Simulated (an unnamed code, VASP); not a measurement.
## One calculation of TiSn2Te3, two programs

```xyz
6
Lattice="5.5764 0.0000 0.0000 -2.7882 4.8293 0.0000 0.0000 0.0000 6.1045" Properties=species:S:1:pos:R:3 pbc="T T T"
Ti    0.0000    3.2196    0.0000
Sn    0.0000    0.0000    3.0522
Sn    0.0000    3.2196    3.0522
Te    2.7882    1.6098    3.0522
Te    0.0000    0.0000    0.0000
Te    2.7882    1.6098    0.0000
```

Alike in both runs: functional PBE; k mesh 3 × 3 × 4; occupations gaussian, width 0.1 eV; no spin polarisation.

The unnamed code relaxed the structure, and its values are those at the end. VASP's run is a single point on that final structure, the one shown.

```csv
,VASP,unnamed code
version,VASP 6.6.1,unnamed code
potentials or method,"VASP PAW PBE potentials, release 64 (Ti_sv, Sn_d, Te)","scalar-relativistic, plane waves, PAW"
plane-wave cutoff (eV),520,420
valence electrons in the cell,58,88
```

```csv
,VASP,unnamed code,unnamed code less VASP
gap on the k mesh at the Fermi level (eV),none,none,-
pressure (GPa),-0.2,-0.1,+0.02
```

A gap of «none» marks a metal or a gap that the smearing closes. VASP's potentials hold 58 valence electrons a cell and the unnamed code's 88, so a difference there can come from the potentials and not from the codes.

The k mesh is coarse, so the values compare programs but aren't converged. Neither program's run includes spin-orbit coupling.

Cost of the runs:

- unnamed code: 19 s of wall time on 1 thread of an AMD EPYC 9R45 (Zen 5), started by `dft run input.yaml --threads 1 --pin off --max-ram 2560MiB --backend cpu --events-out ev --progress --plain --runs-dir out`.

Each time is that of a single run on a shared host, so it is rough. The unnamed code's time covers its whole relaxation, of 5 steps. The unnamed code was a development build. These times show the scale of the cost.
